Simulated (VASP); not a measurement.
Set up this calculation in VASP 6.6.1, as the native input.

```yaml
Task: single point
Functional: PBEsol
Potentials_or_basis: VASP PAW PBE potentials, release 64 (Nb_sv, P)
Cutoff: 520 eV
k_mesh: 10 × 10 × 4
Occupations: gaussian, width 0.1 eV
Spin: no spin polarisation
Dipole_correction: no
Further_INCAR_settings: ALGO = Normal; EDIFF = 1e-06; NBANDS = 46
```

The structure of NbP lies in POSCAR:

```
NbP
1.0
    3.3202500369      0.0000000000      0.0000000000
    0.0000000000      3.3202500369      0.0000000000
    0.0000000000      0.0000000000     11.2903878934
Nb P
4 4
Direct
    0.5000000000      0.5000000000      0.0001874488
    0.0000000000      0.5000000000      0.7501874488
    0.0000000000      0.0000000000      0.5001874488
    0.5000000000      0.0000000000      0.2501874488
    0.0000000000      0.0000000000      0.0824411262
    0.5000000000      0.0000000000      0.8324411262
    0.5000000000      0.5000000000      0.5824411262
    0.0000000000      0.5000000000      0.3324411262
```

One way to write it, as run:

INCAR

```
SYSTEM = NbP
  PREC = Accurate
  ENCUT = 520
  EDIFF = 1E-6
  ISMEAR = 0
  SIGMA = 0.1
  LREAL = .FALSE.
  LASPH = .TRUE.
  NELM = 80
  ALGO = Normal
  ISIF = 2
  LWAVE = .FALSE.
  LCHARG = .FALSE.
  GGA = PS
  NBANDS = 46
```

KPOINTS

```
Automatic mesh
0
G
  10 10 4
  0 0 0
```

Potentials or basis: VASP PAW PBE potentials, release 64 (Nb_sv, P).

Run with:

```sh
$ cat potpaw_PBE.64/Nb_sv/POTCAR potpaw_PBE.64/P/POTCAR > POTCAR
$ mpirun -np 1 vasp_std > vasp.out
```

It gave:

| Quantity | Value |
| --- | --- |
| Pressure | -0.2 GPa |
| Largest force | 0.008 eV/Å |
| Band gap on the k mesh | zero (bands 36 and 37 overlap by 0.14 eV) |

Caveat: the PAW data sets were made with another functional, which shifts forces and pressure a little.

Wall time 13 min on 1 thread of Intel Xeon 8259CL, with other jobs on the host, peak memory 0.42 GiB.
